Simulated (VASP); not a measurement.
# MnHg (P4/mmm) in VASP: a series of runs, part 2 of 2

VASP 6.6.1.

### 3 Single point, r2SCAN

This run uses another cell than the first one, of 17.91 Å³/atom.

POSCAR reads:

```
MnHg
1.0
    3.2880000000      0.0000000000      0.0000000000
    0.0000000000      3.2880000000      0.0000000000
    0.0000000000      0.0000000000      3.3130000000
Mn Hg
1 1
Direct
    0.5000000000      0.5000000000      0.5000000000
    0.0000000000      0.0000000000      0.0000000000
```

INCAR.step1 reads:

```
SYSTEM = MnHg
ALGO     = Normal         ! electronic algorithm
EDIFF    = 1E-4           ! SCF threshold, eV
ENCUT    = 520            ! plane-wave cutoff, eV
GGA      = PE             ! functional
ISMEAR   = 0              ! smearing method
LASPH    = .True.         ! aspherical terms in the spheres
LCHARG   = .False.        ! write CHGCAR
LREAL    = .False.        ! projectors in reciprocal space
LWAVE    = .True.         ! write WAVECAR
NBANDS   = 20             ! bands
NELM     = 60             ! most SCF steps
PREC     = Accurate       ! precision mode
SIGMA    = 0.1            ! smearing width, eV
```

INCAR.step2 reads:

```
SYSTEM = MnHg
ALGO     = Normal         ! electronic algorithm
EDIFF    = 1E-6           ! SCF threshold, eV
ENCUT    = 520            ! plane-wave cutoff, eV
ISIF     = 2              ! what is computed and relaxed
ISMEAR   = 0              ! smearing method
ISTART   = 1            
LASPH    = .True.         ! aspherical terms in the spheres
LCHARG   = .False.        ! write CHGCAR
LMIXTAU  = .True.       
LREAL    = .False.        ! projectors in reciprocal space
LWAVE    = .False.        ! write WAVECAR
METAGGA  = R2SCAN         ! meta-GGA
NBANDS   = 20             ! bands
NELM     = 60             ! most SCF steps
PREC     = Accurate       ! precision mode
SIGMA    = 0.1            ! smearing width, eV
```

KPOINTS reads:

```
k-points
0
Gamma
  12 12 12
  0 0 0
```

Potentials or basis: VASP PAW PBE potentials, release 64 (Mn_pv, Hg).

Run with:

```
cat potpaw_PBE.64/Mn_pv/POTCAR potpaw_PBE.64/Hg/POTCAR > POTCAR
cp INCAR.step1 INCAR
mpirun -np 1 vasp_std > vasp.out
cp INCAR.step2 INCAR
mpirun -np 1 vasp_std > vasp.out
```

OUTCAR:

```text
SYSTEM = MnHg
   EDIFF = 1E-6
   ENCUT = 520
   ISIF = 2
   ISMEAR = 0
   ISTART = 1
   LASPH = .True.
   LREAL = .False.
   METAGGA = R2SCAN
   NELM = 60
   PREC = Accurate

 ion  position               nearest neighbor table
   1  0.500  0.500  0.500-   2 2.85   2 2.85   2 2.85   2 2.85   2 2.85   2 2.85   2 2.85   2 2.85

   2  0.000  0.000  0.000-   1 2.85   1 2.85   1 2.85   1 2.85   1 2.85   1 2.85   1 2.85   1 2.85

  LATTYP: Found a simple tetragonal cell.
 ALAT       =     3.2880000000
 C/A-ratio  =     1.0076034063
[... 743 lines left out ...]

  FORCE on cell =-STRESS in cart. coord.  units (eV):
  Direction    XX          YY          ZZ          XY          YZ          ZX
  --------------------------------------------------------------------------------------
  -------------------------------------------------------------------------------------
  Total       -3.8085579     -3.8085579     -3.8308370      0.0000000      0.0000000      0.0000000
  in kB     -170.3672395   -170.3672395   -171.3638479      0.0000000      0.0000000      0.0000000
  external PRESSURE =    -170.6994423 kB  Pullay stress =       0.0000000 kB

 VOLUME and BASIS-vectors are now :
 -----------------------------------------------------------------------------
  energy-cutoff  :      520.00
  volume of cell :       35.82
      direct lattice vectors                 reciprocal lattice vectors
     3.288000000  0.000000000  0.000000000     0.304136253  0.000000000  0.000000000
     0.000000000  3.288000000  0.000000000     0.000000000  0.304136253  0.000000000
     0.000000000  0.000000000  3.313000000     0.000000000  0.000000000  0.301841232

 POSITION                                       TOTAL-FORCE (eV/Angst)
 -----------------------------------------------------------------------------------
      1.64400      1.64400      1.65650         0.000000      0.000000      0.000000
      0.00000      0.00000      0.00000         0.000000      0.000000      0.000000
 -----------------------------------------------------------------------------------
    total drift:                                0.000000      0.000000     -0.000000

  FREE ENERGIE OF THE ION-ELECTRON SYSTEM (eV)
  ---------------------------------------------------
  free  energy   TOTEN  =       -61.3646395258 eV

  energy  without entropy=      -61.3415670125  energy(sigma->0) =      -61.35310327
```

OUTCAR.step1:

```text
SYSTEM = MnHg
   EDIFF = 1E-4
   ENCUT = 520
   GGA = PE
   ISMEAR = 0
   LASPH = .True.
   LREAL = .False.
[... 774 lines left out ...]
      1.64400      1.64400      1.65650         0.000000      0.000000      0.000000
      0.00000      0.00000      0.00000         0.000000      0.000000      0.000000
 -----------------------------------------------------------------------------------
    total drift:                                0.000000      0.000000     -0.000000

  FREE ENERGIE OF THE ION-ELECTRON SYSTEM (eV)
  ---------------------------------------------------
  free  energy   TOTEN  =        -7.0913628013 eV

  energy  without entropy=       -7.0669578079  energy(sigma->0) =       -7.07916030
```

Run time: 2.1 min. Hardware: 1 thread of Intel Xeon Platinum 8559C (Emerald Rapids), shared host; peak memory 0.26 GiB.

Results:

```yaml
Free_energy: -61.3646 eV
Pressure: -17.1 GPa
Band_gap_on_the_k_mesh: zero (an odd number of electrons rules out a gap without spin polarisation)
```

Stress tensor (GPa, compression positive):
```
-17.04   0.00   0.00
  0.00 -17.04   0.00
  0.00   0.00 -17.14
```

Levels at points of the mesh, in eV from the Fermi level:
```tsv
k point	band 11	band 12	band 13	band 14	band 15	band 16
(0.00, 0.00, 0.00)	-0.82	0.29	0.29	0.30	5.94	6.17
(0.50, 0.00, 0.00)	-1.18	-0.58	-0.54	0.10	0.75	11.34
(0.50, 0.50, 0.00)	-0.94	-0.55	0.19	0.19	0.43	2.50
(0.00, 0.00, 0.50)	-1.20	-0.54	-0.54	0.12	0.70	11.47
(0.50, 0.00, 0.50)	-0.97	-0.59	0.20	0.20	0.41	2.47
(0.50, 0.50, 0.50)	-2.00	0.44	0.45	1.10	5.54	5.54
```

Caveat: the cell stands under tension; the PAW data sets were made with another functional, which shifts forces and pressure a little; spin-orbit coupling is left out, which moves the levels of the heavy elements; the run has no spin polarisation. Spin polarisation is off, so any magnetic state and its effect on volume and gap are missing.
